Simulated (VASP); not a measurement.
Here is a VASP 6.6.1 calculation.

File INCAR:

```
SYSTEM = Ta
PREC     = Accurate       ! precision mode
ENCUT    = 500            ! plane-wave cutoff, eV
EDIFF    = 1E-6           ! SCF threshold, eV
ISMEAR   = 0              ! smearing method
SIGMA    = 0.1            ! smearing width, eV
LREAL    = .FALSE.        ! projectors in reciprocal space
LASPH    = .TRUE.         ! aspherical terms in the spheres
NELM     = 120            ! most SCF steps
ALGO     = Normal         ! electronic algorithm
ISIF     = 2              ! what is computed and relaxed
LWAVE    = .FALSE.        ! write WAVECAR
LCHARG   = .FALSE.        ! write CHGCAR
GGA      = PS             ! functional
NBANDS   = 12             ! bands
ISYM     = 0            
GGA_COMPAT= .FALSE.
```

Contents of KPOINTS:

```
Automatic mesh
0
G
  12 12 14
  0 0 0
```

Contents of POSCAR:

```
Ta
1.0
    2.8877312819      0.0000000000      0.0000000000
   -1.4438656410      2.5008486494      0.0000000000
    1.4438656410      0.8336162165      2.4758972445
Ta
1
Direct
    0.0000000000      0.0000000000      0.0000000000
```

Potentials or basis: VASP PAW PBE potentials, release 64 (Ta_sv_GW).

Command:

```bash
$ cat potpaw_PBE.64/Ta_sv_GW/POTCAR > POTCAR
$ mpirun -np 1 vasp_std > vasp.out
```

**Question.** What does it give for the band gap on the k mesh?

**Answer.** Zero (an odd number of electrons rules out a gap without spin polarisation).

**Question.** Estimate the pressure.

**Answer.** 2.5 GPa.

Stress tensor (GPa, compression positive):
```
 3.40 -0.02  0.22
-0.02  3.43  0.13
 0.22  0.13  0.74
```

Caveat: the PAW data sets were made with another functional, which shifts forces and pressure a little; spin-orbit coupling is left out, which moves the levels of the heavy elements.

Run time: the PBEsol single point behind this needed 8 min of wall time on one MPI rank of AMD EPYC 7571. The host was shared with other jobs, which can slow a run.
